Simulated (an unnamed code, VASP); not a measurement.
## SnO2: VASP beside the unnamed code

```
Sn O
1.0
     3.26376    1.88433    3.46894
    -3.26376    1.88433    3.46894
     0.00000   -3.76866    3.46894
Sn O
4 8
Direct
  0.86454 0.86454 0.86454
  0.36487 0.36487 0.86488
  0.36487 0.86488 0.36487
  0.86488 0.36487 0.36487
  0.11991 0.61961 0.61961
  0.61961 0.11991 0.61961
  0.61961 0.61961 0.11991
  0.60994 0.60994 0.60994
  0.11985 0.11985 0.11985
  0.10969 0.10969 0.61000
  0.10969 0.61000 0.10969
  0.61000 0.10969 0.10969
```

Alike in both runs: task single point; functional LDA; k mesh 6 × 6 × 6; occupations gaussian, width 0.05 eV; no spin polarisation.

|  | VASP | unnamed code |
| --- | --- | --- |
| version | VASP 6.6.1 | unnamed code |
| potentials or method | VASP PAW LDA potentials, release 64 (Sn_d, O) | scalar-relativistic, plane waves, PAW |
| plane-wave cutoff (eV) | 520 | 520 |
| valence electrons in the cell | 104 | 104 |

|  | VASP | unnamed code | unnamed code less VASP |
| --- | --- | --- | --- |
| gap on the k mesh at the Fermi level (eV) | 1.58 | 1.56 | -0.017 |
| least direct gap on the mesh (eV) | 1.58 | 1.56 | -0.017 |
| pressure (GPa) | 17.2 | 15.5 | -1.73 |
| traceless stress, the component that is largest in VASP (GPa) | -2.84 | -1.68 | +1.157 |
| rms of the force components (eV/Å) | 0.627 | 0.585 | -0.0420 |

The unnamed code warns that its potentials were made for another functional, while VASP's fit it. LDA's correlation is that of Perdew and Zunger in VASP and of Perdew and Wang (1992) in the unnamed code. Atom by atom the forces differ by 0.042 eV/Å (rms over components).

Run times:

- unnamed code: 33 s of wall time on 2 threads of an Arm Neoverse N1, started by `dft run input.yaml --threads 2 --pin off --max-ram 4096MiB --backend cpu --events-out ev --progress --plain --runs-dir out`.

Each run was timed once on a host shared with other jobs, which can slow it. A time includes anything else that the run computed. The unnamed code was a development build. These times show the scale of the cost.
